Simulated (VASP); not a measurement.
Crystal: CuO.

```
Cu O
1.0
     2.34465   -1.71340    0.00000
     2.34465    1.71340    0.00000
    -0.86055    0.00000    5.05944
Cu O
2 2
Cartesian
  1.1723 0.8457 0.0000
  0.7420 -0.8457 2.5297
  2.0724 -0.2841 1.2836
  1.6421 0.2841 3.8133
```

Base run:

| Property | Result |
| --- | --- |
| Program | VASP 6.6.1 |
| Functional | PBEsol |
| Potentials or basis | VASP PAW PBE potentials, release 64 (Cu, O) |
| Cutoff | 600 eV |
| k mesh | 7 × 7 × 4 |
| Occupations | gaussian, width 0.05 eV |
| Spin | collinear spin |
| Starting moments | [0.06, 0.06, 0.03, 0.03] μB |
| Hubbard terms | Cu d U = 2.0 eV |

Its results: pressure -3.7 GPa; net moment 0.23 μB per cell; site moments Cu +0.08; O +0.04 μB; largest force 0.734 eV/Å.

Q: The run is repeated on the same cell with these changes: moments at the start from [0.06, 0.06, 0.03, 0.03] to [1.0, 1.0, 0.0, 0.0]. What comes out?

A: Pressure -3.3 GPa; net moment 0.88 μB per cell; site moments Cu +0.28; O +0.13 μB; largest force 0.737 eV/Å.

Caveats: the cell stands under tension; a moment this small can come from the mesh or the smearing; the PAW data sets were made with another functional, which shifts forces and pressure a little.

Time and hardware: of two timed runs behind this (PBEsol+U single point; inputs of 4 atoms), the shorter needed 4.2 min of wall time and the longer 6.7 min, on one MPI rank of virtual AMD Turin. Launch command: `mpirun -np 1 vasp_std > vasp.out`. The hosts were shared with other jobs, which can slow a run.
